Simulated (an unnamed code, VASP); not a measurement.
# Two plane-wave programs on SnSe2

File INCAR:

```
SYSTEM = SnSe2
ALGO = Normal
EDIFF = 1E-6
ENCUT = 520
GGA = PE
ISIF = 2
ISMEAR = 0
LASPH = .True.
LCHARG = .True.
LELF = .True.
LREAL = .False.
LVHAR = .True.
LWAVE = .False.
NBANDS = 20
NELM = 60
PREC = Accurate
SIGMA = 0.05
```

KPOINTS

```
k-points
0
Gamma
  12 12 6
  0 0 0
```

The input POSCAR:

```
SnSe2
1.0
    3.8109987816      0.0000000000      0.0000000000
   -1.9054993908      3.6717192065      0.0000000000
    0.0000000000      0.0000000000      6.1370000000
Sn Se
1 2
Direct
    0.0000000000      0.0000000000      0.0000000000
    0.3333333333      0.6666666667      0.2500000000
    0.6666666667      0.3333333333      0.7500000000
```

Input for the unnamed code:

```yaml
crystal:
  lattice:
    - [3.8109987816, 0.0, 0.0]
    - [-1.9054993908, 3.6717192065, 0.0]
    - [0.0, 0.0, 6.137]
  atoms:
    - { symbol: Sn, position: [0.0, 0.0, 0.0] }
    - { symbol: Se, position: [0.3333333333, 0.6666666667, 0.25] }
    - { symbol: Se, position: [0.6666666667, 0.3333333333, 0.75] }
basis:
  ecutwfc: 420
kpoints:
  mp_grid: { grid: [12, 12, 6] }
hamiltonian:
  xc: pbe
scf:
  occupations: { method: gaussian, width: 0.05 }
output:
  forces: true
  stress: true
  eigenvalues: true
```

Change from the starting cell: strain +0.1125 x Voigt [0, 1, 0, 0, 0, 0], atoms carried along.

Alike in both runs: task single point; functional PBE; k mesh 12 × 12 × 6; occupations gaussian, width 0.05 eV; no spin polarisation.

|  | VASP | unnamed code |
| --- | --- | --- |
| version | VASP 6.6.1 | unnamed code |
| potentials or method | VASP PAW PBE potentials, release 64 (Sn_d, Se) | scalar-relativistic, plane waves, PAW |
| plane-wave cutoff (eV) | 520 | 420 |
| valence electrons in the cell | 26 | 46 |

The unnamed code gave:

| Quantity | Value |
| --- | --- |
| gap on the k mesh at the Fermi level (eV) | 0.19 |
| least direct gap on the mesh (eV) | 0.21 |
| pressure (GPa) | -1.4 |
| traceless stress, the component that is largest in VASP (GPa) | -4.33 |
| rms of the force components (eV/Å) | 0.040 |

Which values does VASP return?

gap on the k mesh at the Fermi level (eV): 0.19; least direct gap on the mesh (eV): 0.20; pressure (GPa): -1.3; traceless stress, the component that is largest in VASP (GPa): -4.33; rms of the force components (eV/Å): 0.044.

Atom by atom the forces differ by 0.005 eV/Å (rms over components). VASP's potentials hold 26 valence electrons a cell and the unnamed code's 46, so a difference there can come from the potentials and not from the codes.

Run times:

- unnamed code: 12 s of wall time on 1 thread of an Intel Xeon 6975P-C (Granite Rapids), started by `dft run input.yaml --threads 1 --pin off --max-ram 2560MiB --backend cpu --events-out ev --progress --plain --runs-dir out`.

Each run was timed once on a host shared with other jobs, which can slow it. A time includes anything else that the run computed. The unnamed code was a development build.
